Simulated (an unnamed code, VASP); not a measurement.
Two plane-wave programs on GaP

```
CELL_PARAMETERS angstrom
3.88110 0.00000 0.00000
-1.94055 3.36113 0.00000
0.00000 0.00000 18.29081
ATOMIC_POSITIONS crystal
Ga 0.33333 0.66667 0.26764
Ga 0.33333 0.66667 0.50139
P 0.66667 0.33333 0.24603
P 0.66667 0.33333 0.47977
```

Alike in both runs: task single point; functional PBE; dispersion D3(BJ); k mesh 9 × 9 × 1; occupations gaussian, width 0.05 eV; no spin polarisation.

|  | VASP | unnamed code |
| --- | --- | --- |
| version | VASP 6.6.1 | unnamed code |
| potentials or method | VASP PAW PBE potentials, release 64 (Ga_d, P), cutoff 400 eV | scalar-relativistic, plane waves, PAW |
| valence electrons in the cell | 36 | 36 |

|  | VASP | unnamed code | unnamed code less VASP |
| --- | --- | --- | --- |
| gap on the k mesh at the Fermi level (eV) | 0.85 | 0.84 | -0.016 |
| least direct gap on the mesh (eV) | 1.06 | 1.05 | -0.008 |
| rms of the force components (eV/Å) | 0.016 | 0.013 | -0.0024 |

Time and hardware:

|  | VASP | unnamed code |
| --- | --- | --- |
| wall time | not given | 2.1 s |
| run on | 1 core | 4 threads |
| processor | Intel Xeon 6975P-C (Granite Rapids) | Arm Neoverse V1 |
| launch command | `mpirun -np 1 vasp_std > vasp.out` | `dft run input.yaml --threads 4 --pin off --max-ram 12288MiB --backend cpu --events-out ev --progress --plain --runs-dir out` |

Each time is that of a single run on a host shared with other jobs, which can slow it. A run may also have computed things that aren't shown. The unnamed code was a development build. These times show the scale of the cost.
